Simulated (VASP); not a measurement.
Runs of VASP 6.6.1 on SnO2. The structure is that of space group Pbcn (No. 60), or close to it. The cells are those of the table. 

```tsv
cell	gap on the mesh (eV)	pressure (GPa)	largest force (eV/Å)
a = 4.919, b = 5.745, c = 5.448 Å, 12 atoms	0.50	-6.1	0.19
a = 4.853, b = 5.900, c = 5.375 Å, 12 atoms	(a)	(b)	0.09
a = 5.101, b = 5.958, c = 5.650 Å, 12 atoms	none	-18.4	0.35
a = 4.967, b = 6.285, c = 5.501 Å, 12 atoms	none	-18.1	0.30
```

Alike in all rows: task single point; level PBE; potentials or basis VASP PAW PBE potentials, release 64 (Sn_d, O); no spin polarisation; k mesh 6 × 6 × 6; cutoff (eV) 520; smearing gaussian 0.05 eV.

Q: Fill in the values left out.

A: (a) 0.59; (b) -6.0.

Caveats: semilocal functionals underestimate gaps, and a narrow one can read as zero; spin-orbit coupling is left out, which moves the levels of the heavy elements; the cell stands under tension (at least some runs); the stress differs along the axes, from -9 to -2 GPa (at least some runs); the stress differs along the axes, from -21 to -15 GPa (at least some runs).

A k mesh can miss the band edges, and the runs leave out spin-orbit coupling on Sn.

A gap of «none» marks levels without a gap at the run's occupations.

Time and hardware: 4 timed runs behind this (PBE single point; inputs of 12 atoms) needed 5 to 11 min of wall time each, on one MPI rank of various Intel Xeon processors. Launch command: `mpirun -np 1 vasp_std > vasp.out`. The hosts were shared with other jobs.
